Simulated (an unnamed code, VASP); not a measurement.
ZnCu2: VASP beside the unnamed code

```
CELL_PARAMETERS angstrom
2.63206 -0.01937 0.06198
-1.33281 2.30971 -0.02129
0.15095 0.02727 6.52128
ATOMIC_POSITIONS crystal
Zn 0.95531 0.99798 0.03022
Cu 0.36735 0.72767 0.67978
Cu 0.65823 0.32599 0.33680
```

Alike in both runs: task single point; functional LDA; k mesh 9 × 8 × 3; no spin polarisation.

```csv
,VASP,unnamed code
version,VASP 6.6.1,unnamed code
potentials or method,"VASP PAW LDA potentials, release 64 (Zn, Cu), cutoff 520 eV","plane waves, PAW"
occupations,"methfessel-paxton of order 1, width 0.1 eV",cold
valence electrons in the cell,34,50
```

The unnamed code gave:

| Item | Value |
| --- | --- |
| pressure (GPa) | -14.0 |
| traceless stress, the component that is largest in VASP (GPa) | -1.75 |
| rms of the force components (eV/Å) | 0.389 |

Problem. What did VASP give for the same quantities?

Solution. Pressure (GPa): -13.2; traceless stress, the component that is largest in VASP (GPa): -1.68; rms of the force components (eV/Å): 0.400.

LDA's correlation is that of Perdew and Zunger in VASP and of Perdew and Wang (1992) in the unnamed code. Atom by atom the forces differ by 0.011 eV/Å (rms over components). VASP's potentials hold 34 valence electrons a cell and the unnamed code's 50, so a difference there can come from the potentials and not from the codes. The unnamed code's warnings: stress scf threshold loose.

Cost of the runs:

|  | VASP | unnamed code |
| --- | --- | --- |
| wall time | not given | 22 s |
| run on | 1 core | 1 thread |
| processor | Intel Xeon 8259CL | Intel Xeon 6975P-C (Granite Rapids) |
| launch command | `mpirun -np 1 vasp_std > vasp.out` | not recorded |

Each run was timed once on a host shared with other jobs, which can slow it. A run may also have computed things that aren't shown. The unnamed code was a development build. These times show the scale of the cost.
